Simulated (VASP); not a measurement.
# AlGaN2 (Cm) in VASP: further runs

The runs below take AlGaN2 through single point, with LDA.

Program: VASP 6.6.1. These are calculated values, not measurements. Logs are shortened: lines on timing, memory, paths and dates and some standing lists are left out, and cuts for length are marked.

## (1) The cell of the first run

It takes space group Cm (No. 8, monoclinic). Conventional cell: a = 11.426 Å, b = 3.159 Å, c = 5.462 Å, α = 90.00°, β = 118.52°, γ = 90.00°. Within 2.5 Å of Al (site symmetry m) lie 4 N at 1.89 to 1.90 Å. Al (site symmetry m) has 4 N at 1.89 to 1.90 Å within 2.5 Å. Within 2.6 Å of Ga (site symmetry m) lie 4 N at 1.93 to 1.95 Å. Within 2.6 Å of Ga (site symmetry m) lie 4 N at 1.93 to 1.94 Å. Within 2.5 Å of N (site symmetry m) lie 2 Al at 1.89 Å and 2 Ga at 1.94 Å. Within 2.5 Å of N (site symmetry m) lie 2 Al at 1.89 Å and 2 Ga at 1.94 Å. Within 2.5 Å of N (site symmetry m) lie 3 Al at 1.90 Å and 1 Ga at 1.95 Å. N (site symmetry m) has 1 Al at 1.89 Å and 3 Ga at 1.93 Å within 2.5 Å.

## (2) Single point, LDA (strained cell)

INCAR reads:

```
SYSTEM = AlGaN2
PREC     = Accurate       ! precision mode
ENCUT    = 600            ! plane-wave cutoff, eV
EDIFF    = 1E-6           ! SCF threshold, eV
ISMEAR   = 0              ! smearing method
SIGMA    = 0.02           ! smearing width, eV
LREAL    = .FALSE.        ! projectors in reciprocal space
LASPH    = .TRUE.         ! aspherical terms in the spheres
NELM     = 120            ! most SCF steps
ALGO     = Normal         ! electronic algorithm
ISIF     = 2              ! what is computed and relaxed
LWAVE    = .FALSE.        ! write WAVECAR
LCHARG   = .FALSE.        ! write CHGCAR
NBANDS   = 36             ! bands
GGA_COMPAT= .FALSE.
```

KPOINTS reads:

```
Automatic mesh
0
G
  8 6 8
  0 0 0
```

POSCAR reads:

```
AlGaN2
1.0
   -3.1587616123      0.0000000000      0.0000000000
    0.0000000000      5.4617903158      0.0015714897
    1.5793808062     -2.7323772843     -5.0205757203
Al Ga N
2 2 4
Direct
    0.0025108954      0.3348350113      0.0050217908
    0.7504237146      0.4164058708      0.5008474291
    0.4997506220      0.8333063717     -0.0004987560
    0.2518233753      0.9198151278      0.5036467506
    0.8139966871      0.1536150242      0.6279933742
    0.3066680572      0.6337296846      0.6133361144
    0.5614027621      0.2332311551      0.1228055243
    0.0594238862      0.7210617544      0.1188477724
```

Potentials or basis: VASP PAW LDA potentials, release 64 (Al, Ga_d, N).

Run with:

```bash
> cat potpaw_LDA.64/Al/POTCAR potpaw_LDA.64/Ga_d/POTCAR potpaw_LDA.64/N/POTCAR > POTCAR
> mpirun -np 1 vasp_std > vasp.out
```

OUTCAR:

```text
SYSTEM = AlGaN2
   PREC = Accurate
   ENCUT = 600
   EDIFF = 1E-6
   ISMEAR = 0
   LREAL = .FALSE.
   LASPH = .TRUE.
   NELM = 120
   ISIF = 2

 ion  position               nearest neighbor table
   1  0.003  0.335  0.005-   8 1.89   5 1.89   7 1.90   7 1.90   2 3.09   2 3.09   4 3.10   4 3.10
                             4 3.10   2 3.12
   2  0.750  0.416  0.501-   5 1.89   6 1.89   6 1.89   7 1.90   1 3.09   1 3.09   3 3.10   3 3.10
                             3 3.10   1 3.12
   3  0.500  0.833  1.000-   8 1.93   8 1.93   6 1.94   7 1.95   2 3.10   2 3.10   2 3.10
   4  0.252  0.920  0.504-   8 1.93   5 1.94   5 1.94   6 1.94   1 3.10   1 3.10   1 3.10
   5  0.814  0.154  0.628-   1 1.89   2 1.89   4 1.94   4 1.94
   6  0.307  0.634  0.613-   2 1.89   2 1.89   3 1.94   4 1.94
   7  0.561  0.233  0.123-   2 1.90   1 1.90   1 1.90   3 1.95
   8  0.059  0.721  0.119-   1 1.89   4 1.93   3 1.93   3 1.93

  LATTYP: Found a base centered monoclinic cell.
 ALAT       =    11.4263028077
 B/A-ratio  =     0.2764465169
 C/A-ratio  =     0.4780015578
 COS(beta)  =    -0.4774893288

  Lattice vectors:

 A1 = (  -1.5793808062,  -2.7294130315,   5.0190042306)
 A2 = (   1.5793808061,  -2.7294130315,   5.0190042306)
 A3 = (   0.0000000000,   5.4617903158,   0.0015714897)

Analysis of symmetry for initial positions (statically):
=====================================================================
 Subroutine PRICEL returns:
 Original cell was already a primitive cell.

 Routine SETGRP: Setting up the symmetry group for a
 base centered monoclinic supercell.

 Subroutine GETGRP returns: Found  2 space group operations
 (whereof  2 operations were pure point group operations)
 out of a pool of  4 trial point group operations.

The static configuration has the point symmetry C_1h.

Analysis of symmetry for dynamics (positions and initial velocities):
=====================================================================
 Subroutine PRICEL returns:
 Original cell was already a primitive cell.

 Routine SETGRP: Setting up the symmetry group for a
 base centered monoclinic supercell.

 Subroutine GETGRP returns: Found  2 space group operations
 (whereof  2 operations were pure point group operations)
 out of a pool of  4 trial point group operations.

The dynamic configuration has the point symmetry C_1h.

 Subroutine INISYM returns: Found  2 space group operations
 (whereof  2 operations are pure point group operations),
 and found     1 'primitive' translations

----------------------------------------------------------------------------------------

                                     Primitive cell

  volume of cell :      86.6039

  direct lattice vectors                    reciprocal lattice vectors
    -3.158761612  0.000000000  0.000000000    -0.316579762  0.000028659 -0.099605769
     0.000000000  5.461790316  0.001571490     0.000000000  0.183118823 -0.099659828
     1.579380806 -2.732377284 -5.020575720     0.000000000  0.000057318 -0.199211539

  length of vectors
     3.158761612  5.461790542  5.930135742     0.331879580  0.208481617  0.199211547

  position of ions in fractional coordinates (direct lattice)
     0.002510895  0.334835011  0.005021791
     0.750423715  0.416405871  0.500847429
     0.499750622  0.833306372  0.999501244
     0.251823375  0.919815128  0.503646751
     0.813996687  0.153615024  0.627993374
     0.306668057  0.633729685  0.613336114
     0.561402762  0.233231155  0.122805524
     0.059423886  0.721061754  0.118847772

  ion indices of the primitive-cell ions
   primitive index   ion index
                 1           1
                 2           2
                 3           3
                 4           4
                 5           5
                 6           6
                 7           7
                 8           8

----------------------------------------------------------------------------------------

 KPOINTS: Automatic mesh

Automatic generation of k-mesh.
 Grid dimensions read from file:
 generate k-points for:    8    6    8

 Generating k-lattice:

  Cartesian coordinates                     Fractional coordinates (reciprocal lattice)
    -0.039572470  0.000003582 -0.012450721     0.125000000 -0.000000000  0.000000000
     0.000000000  0.030519804 -0.016609971     0.000000000  0.166666667  0.000000000
     0.000000000  0.000007165 -0.024901442     0.000000000  0.000000000  0.125000000

  Length of vectors
     0.041484948  0.034746936  0.024901443

  Shift w.r.t. Gamma in fractional coordinates (k-lattice)
     0.000000000  0.000000000  0.000000000

 Subroutine IBZKPT returns following result:
 ===========================================

 Found    114 irreducible k-points:

 Following reciprocal coordinates:
            Coordinates               Weight
  0.000000  0.000000  0.000000      1.000000
  0.125000  0.000000  0.000000      4.000000
  0.250000  0.000000  0.000000      4.000000
  0.375000  0.000000 -0.000000      4.000000
  0.500000  0.000000  0.000000      2.000000
  0.000000  0.166667  0.000000      2.000000
[... 16 lines left out ...]
  0.125000  0.500000  0.000000      4.000000
  0.250000  0.500000  0.000000      4.000000
 [... further k-points ...]
   k-points           NKPTS =    114   k-points in BZ     NKDIM =    114   number of bands    NBANDS=     36
   number of dos      NEDOS =    301   number of ions     NIONS =      8
   total plane-waves  NPLWV =  64512
   dimension x,y,z NGX =    28 NGY =   48 NGZ =   48
   dimension x,y,z NGXF=    56 NGYF=   96 NGZF=   96
   ions per type =               2   2   4
   NGX,Y,Z   is equivalent  to a cutoff of  14.74, 14.61, 13.46 a.u.
   NGXF,Y,Z  is equivalent  to a cutoff of  29.47, 29.22, 26.91 a.u.
 SYSTEM =  AlGaN2
   PREC   = accura    normal or accurate (medium, high low for compatibility)
   ISTART =      0    job   : 0-new  1-cont  2-samecut
   ICHARG =      2    charge: 1-file 2-atom 10-const
   ISPIN  =      1    spin polarized calculation?
   LNONCOLLINEAR =      F non collinear calculations
   LSORBIT =      F    spin-orbit coupling
   LASPH  =      T    aspherical Exc in radial PAW
   ENCUT  =  600.0 eV  44.10 Ry    6.64 a.u.   6.31 10.91 11.84*2*pi/ulx,y,z
   NELM   =    120;   NELMIN=  2; NELMDL= -5     # of ELM steps
   EDIFF  = 0.1E-05   stopping-criterion for ELM
   LREAL  =      F    real-space projection
   EDIFFG = 0.1E-04   stopping-criterion for IOM
   NSW    =      0    number of steps for IOM
   IBRION =     -1    ionic relax: 0-MD 1-quasi-New 2-CG
   NFREE  =      0    steps in history (QN), initial steepest desc. (CG)
   ISIF   =      2    stress and relaxation
   ISYM   =      2    0-nonsym 1-usesym 2-fastsym
   POTIM  = 0.5000    time-step for ionic-motion
   TEBEG  =    0.0;   TEEND  =   0.0 temperature during run
   PSTRESS=    0.0 pullay stress
   NELECT =      52.0000    total number of electrons
   NUPDOWN=      -1.0000    fix difference up-down
   EMIN   =  10.00;   EMAX   =-10.00  energy-range for DOS
   EFERMI =   0.00;   METHOD = LEGACY
   ISMEAR =     0;   SIGMA  =   0.02  broadening in eV -4-tet -1-fermi 0-gaus
   EFERMI_NEDOS =   21; number of points for ismear=-14 and -15
   IALGO  =     38    algorithm
   IMIX   =      4    mixing-type and parameters
     AMIX     =   0.40;   BMIX     =  1.00
     AMIX_MAG =   1.60;   BMIX_MAG =  1.00
  volume/ion in A,a.u.               =      10.83        73.05
  Fermi-wavevector in a.u.,A,eV,Ry     =   1.381116  2.609931 25.952859  1.907481
  Thomas-Fermi vector in A             =   2.505930
   LORBIT       =      0    0 simple, 1 ext, 2 COOP (PROOUT), +10 PAW based schemes
   GGA     = CA    functional components
   LHFCALC =     F    Hartree Fock is set to
   AEXX    =    0.0000 exact exchange contribution
   IVDW    =     0    specifies the selected vdW correction
   LEPSILON=     F    determine dielectric tensor
   LRPA    =     F    only Hartree local field effects (RPA)
 non-spin polarized calculation
 Gauss-broadening in eV      SIGMA  =   0.02
  energy-cutoff  :      600.00
  volume of cell :       86.60
 maximum number of plane-waves:      2917
 NGX is ok and might be reduce to    28
   NGX = 13   NGY = 21   NGZ = 23

 number of electron      52.0000002 magnetization

 Free energy of the ion-electron system (eV)
  ---------------------------------------------------
  ext. energy  EPLUGINS =         0.00000000
  ---------------------------------------------------
  free energy    TOTEN  =       -60.68456829 eV

  energy without entropy =      -60.68456829  energy(sigma->0) =      -60.68456829

 E-fermi :   5.7642     XC(G=0): -11.7508

 val. band max:        5.6507344975   @ k =   0.0000   0.0000   0.0000
 cond. band min:       8.6281102926   @ k =   0.0000   0.0000   0.0000
 fundamental gap:      2.9773757950
 Fermi energy:         5.7642037630

 k-point     1 :       0.0000    0.0000    0.0000
  band No.  band energies     occupation
      1      -9.9696      2.00000
      2      -8.9190      2.00000
      3      -8.6216      2.00000
      4      -8.3616      2.00000
      5      -7.6513      2.00000
      6      -7.6122      2.00000
[... 28 lines left out ...]
     35      15.8545      0.00000
     36      16.3144      0.00000

 k-point     2 :       0.1250    0.0000    0.0000
  band No.  band energies     occupation
      1      -9.8256      2.00000
      2      -8.8974      2.00000
      3      -8.6104      2.00000
      4      -8.3409      2.00000
      5      -7.6345      2.00000
      6      -7.5979      2.00000
[... 28 lines left out ...]
     35      15.4168      0.00000
     36      15.8986      0.00000

 k-point     3 :       0.2500    0.0000    0.0000
  band No.  band energies     occupation
      1      -9.4542      2.00000
      2      -8.8456      2.00000
      3      -8.5899      2.00000
      4      -8.2995      2.00000
      5      -7.5948      2.00000
      6      -7.5710      2.00000
[... 28 lines left out ...]
     35      15.6824      0.00000
     36      15.7798      0.00000
[... 742 lines left out ...]
 k-point    23 :       0.1250    0.5000    0.0000
  band No.  band energies     occupation
      1      -9.2743      2.00000
      2      -8.9993      2.00000
      3      -8.7790      2.00000
      4      -8.3580      2.00000
      5      -7.6284      2.00000
      6      -7.5852      2.00000
[... 28 lines left out ...]
     35      15.4950      0.00000
     36      16.0740      0.00000

 k-point    24 :       0.2500    0.5000    0.0000
  band No.  band energies     occupation
      1      -9.1326      2.00000
      2      -8.8426      2.00000
      3      -8.6778      2.00000
      4      -8.2860      2.00000
      5      -7.5959      2.00000
      6      -7.5653      2.00000
[... 28 lines left out ...]
     35      15.3577      0.00000
     36      15.9223      0.00000

 [... further k-points ...]
[... 5 lines left out ...]
  --------------------------------------------------------------------------------------
  -------------------------------------------------------------------------------------
  Total       -2.5635706     -2.5232022      0.3990794      0.0000000     -0.0047458     -0.0000000
  in kB      -47.4262169    -46.6793980      7.3829944      0.0000000     -0.0877985     -0.0000000
  external PRESSURE =     -28.9075401 kB  Pullay stress =       0.0000000 kB

 VOLUME and BASIS-vectors are now :
 -----------------------------------------------------------------------------
  energy-cutoff  :      600.00
  volume of cell :       86.60
      direct lattice vectors                 reciprocal lattice vectors
    -3.158761612  0.000000000  0.000000000    -0.316579762  0.000028659 -0.099605769
     0.000000000  5.461790316  0.001571490     0.000000000  0.183118823 -0.099659828
     1.579380806 -2.732377284 -5.020575720     0.000000000  0.000057318 -0.199211539

 POSITION                                       TOTAL-FORCE (eV/Angst)
 -----------------------------------------------------------------------------------
      0.00000      1.81508     -0.02469         0.000000      0.000610     -0.004436
     -1.57938      0.90582     -2.51389         0.000000      0.000428     -0.003373
      0.00000      1.82033     -5.01676         0.000000      0.000853     -0.003027
      0.00000      3.64768     -2.52715         0.000000     -0.000546     -0.004922
     -1.57938     -0.87690     -3.15265         0.000000      0.027697     -0.015679
      0.00000      1.78543     -3.07830        -0.000000     -0.027289      0.023936
     -1.57938      0.93831     -0.61619         0.000000      0.024441     -0.004654
      0.00000      3.61355     -0.59555        -0.000000     -0.026194      0.012155
 -----------------------------------------------------------------------------------
    total drift:                                0.000011     -0.000352     -0.000715

  FREE ENERGIE OF THE ION-ELECTRON SYSTEM (eV)
  ---------------------------------------------------
  free  energy   TOTEN  =       -60.6845682907 eV

  energy  without entropy=      -60.6845682907  energy(sigma->0) =      -60.68456829
```

Run time: 11 min. Hardware: 1 thread of Oxide Virtual Turin-like, shared host; peak memory 0.43 GiB.

What came out:

```
Free energy            : -60.6846 eV
Pressure               : -2.9 GPa
Largest force          : 0.036 eV/Å
Band gap on the k mesh : 2.98 eV
```

Forces on the atoms (eV/Å):
```
Al   0.000  0.001 -0.004
Al   0.000  0.000 -0.003
Ga   0.000  0.001 -0.003
Ga   0.000 -0.001 -0.005
N    0.000  0.028 -0.016
N    0.000 -0.027  0.024
N    0.000  0.024 -0.005
N    0.000 -0.026  0.012
```

Stress tensor (GPa, compression positive):
```
-4.74  0.00  0.00
 0.00 -4.67 -0.01
 0.00 -0.01  0.74
```

Levels at points of the mesh, in eV from the valence-band top:
| k point | band 22 | band 23 | band 24 | band 25 | band 26 | band 27 | band 28 | band 29 | band 30 | band 31 |
| --- | --- | --- | --- | --- | --- | --- | --- | --- | --- | --- |
| (0.00, 0.00, 0.00) | -1.09 | -1.08 | -0.25 | -0.19 | 0.00 | 2.98 | 4.51 | 4.87 | 5.26 | 8.33 |
| (0.50, 0.00, 0.00) | -2.77 | -2.45 | -2.39 | -1.32 | -1.12 | 5.91 | 6.00 | 6.55 | 6.85 | 7.79 |
| (0.00, 0.50, 0.00) | -1.63 | -1.10 | -1.05 | -0.55 | -0.52 | 4.99 | 5.24 | 6.51 | 6.77 | 7.00 |
| (0.50, 0.50, 0.00) | -1.86 | -1.79 | -1.65 | -1.63 | -0.94 | 4.60 | 4.68 | 5.13 | 5.77 | 6.54 |
| (0.00, 0.00, 0.50) | -1.10 | -0.68 | -0.68 | -0.67 | -0.52 | 4.77 | 4.99 | 5.52 | 5.83 | 6.96 |
| (0.00, 0.50, 0.50) | -1.75 | -0.91 | -0.86 | -0.68 | -0.67 | 4.91 | 5.28 | 6.33 | 6.85 | 7.42 |

Caveat: the cell differs from its parent crystal (strained cell); the stress differs along the axes, from -5 to 1 GPa.

(Continued in part 2 of 2.)
